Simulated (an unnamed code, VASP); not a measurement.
**One calculation of GaP, two programs**

```
Ga P
1.0
     0.00000    2.34722    2.34722
     2.34722    0.00000    2.34722
     2.34722    2.34722    0.00000
Ga P
1 1
Direct
  0.00000 0.00000 0.00000
  0.50000 0.50000 0.50000
```

Alike in both runs: task relaxation of cell and atoms; functional PBE; k mesh 12 × 12 × 12; occupations fermi-dirac, width 0.05 eV; no spin polarisation.

|  | VASP | unnamed code |
| --- | --- | --- |
| version | VASP 6.6.1 | unnamed code |
| potentials or method | VASP PAW PBE potentials, release 64 (Ga_d, P) | PAW with the unnamed code's default frozen-core files, scalar-relativistic |
| plane-wave cutoff (eV) | 600 | 420 |
| valence electrons in the cell | 18 | 18 |

|  | VASP | unnamed code | unnamed code less VASP |
| --- | --- | --- | --- |
| relaxed volume (Å³/atom) | 17.22 | 17.18 | -0.037 |
| relaxed cell length with the largest relative difference (Å) | 3.652 | 3.649 | -0.0026 |

Noted on VASP's run: the volume moved by over 15 %.

Cost of the runs:

|  | VASP | unnamed code |
| --- | --- | --- |
| wall time | not given | 17 s |
| run on | 1 core | 1 thread |
| processor | Intel Xeon 8259CL | not recorded |
| launch command | `mpirun -np 1 vasp_std > vasp.out` | `dft run input.yaml --threads 1 --pin off --max-ram 2048MiB --backend cpu --events-out ev --progress --plain --runs-dir out` |

Each time is that of a single run on a host shared with other jobs, which can slow it. The unnamed code's time covers its whole relaxation, of 9 steps. The unnamed code was a development build. These times show the scale of the cost.
